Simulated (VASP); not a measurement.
Input of a VASP 6.6.1 run:

The input INCAR:

```
SYSTEM = SnO2
  PREC = Accurate
  ENCUT = 520
  EDIFF = 1E-7
  ISMEAR = 0
  SIGMA = 0.02
  LREAL = .False.
  LASPH = .True.
  NELM = 100
  ALGO = Normal
  ISIF = 2
  LWAVE = .False.
  LCHARG = .False.
  GGA = PS
  NBANDS = 35
```

KPOINTS

```
Automatic mesh
0
Gamma
  6 6 8
  0 0 0
```

The input POSCAR:

```
SnO2
1.0
    4.9830199151      0.0000000000      0.0000000000
    0.0000000000      4.9830199151      0.0000000000
    0.0000000000      0.0000000000      3.1256611557
Sn O
2 4
Direct
    0.5000000000      0.5000000000      0.5000000000
    0.0000000000      0.0000000000      0.0000000000
    0.1930842408      0.8069157592      0.5000000000
    0.8069157592      0.1930842408      0.5000000000
    0.3069157592      0.3069157592      0.0000000000
    0.6930842408      0.6930842408      0.0000000000
```

Potentials or basis: VASP PAW PBE potentials, release 64 (Sn_d, O).

Run with:

```console
$ cat potpaw_PBE.64/Sn_d/POTCAR potpaw_PBE.64/O/POTCAR > POTCAR
$ mpirun -np 1 vasp_std > vasp.out
```

Question: Predict the band gap on the k mesh.

Answer: 0.58 eV.

Question: What does it give for the largest force?

Answer: 0.075 eV/Å.

Forces on the atoms (eV/Å):
```
Sn   0.000  0.000  0.000
Sn   0.000  0.000  0.000
O   -0.053  0.053  0.000
O    0.053 -0.053  0.000
O    0.053  0.053  0.000
O   -0.053 -0.053  0.000
```

Caveat: the cell differs from its parent crystal (biaxial strain in the a-b plane: +4.5 %); semilocal functionals underestimate gaps, and a narrow one can read as zero; the PAW data sets were made with another functional, which shifts forces and pressure a little; spin-orbit coupling is left out, which moves the levels of the heavy elements.

The PBEsol single point behind this (6 atoms in its input) took 65 s of wall time on one MPI rank of AMD EPYC 9R45 (Zen 5). The host was shared, so the time is rough.
